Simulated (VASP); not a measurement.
Here is a VASP 6.6.1 calculation.

INCAR

```
SYSTEM = Cr
  ALGO = Fast
  EDIFF = 1E-6
  ENCUT = 520
  GGA = PE
  ISIF = 2
  ISMEAR = 0
  LASPH = .TRUE.
  LCHARG = .FALSE.
  LREAL = .FALSE.
  LWAVE = .FALSE.
  NBANDS = 12
  NELM = 60
  PREC = Accurate
  SIGMA = 0.15
```

The input KPOINTS:

```
k-points
0
G
  24 24 24
  0 0 0
```

The input POSCAR:

```
Cr
1.0
   -1.3265940000      1.3265940000      1.3842720000
    1.3265940000     -1.3265940000      1.3842720000
    1.3265940000      1.3265940000     -1.3842720000
Cr
1
Direct
    0.0000000000      0.0000000000      0.0000000000
```

Potentials or basis: VASP PAW PBE potentials, release 64 (Cr_pv).

Run with:

```sh
$ cat potpaw_PBE.64/Cr_pv/POTCAR > POTCAR
$ mpirun -np 1 vasp_std > vasp.out
```

Task: Estimate the band gap on the k mesh.

Result: Zero (band 6 reaches 16.63 eV, above the bottom of band 7 at 12.67 eV).

Task: What does it give for the pressure?

Result: 62.8 GPa.

Stress tensor (GPa, compression positive):
```
69.92  0.00  0.00
 0.00 69.92  0.00
 0.00  0.00 48.59
```

Caveat: the cell differs from its parent crystal (strain -0.080 along x and y, -0.040 along z); the run has no spin polarisation. Spin polarisation is off, so any magnetic state and its effect on volume and gap are missing.

Run time: the PBE single point behind this took 50 s of wall time on one MPI rank of Intel Xeon Platinum 8559C (Emerald Rapids). The host was shared, so the time is rough.
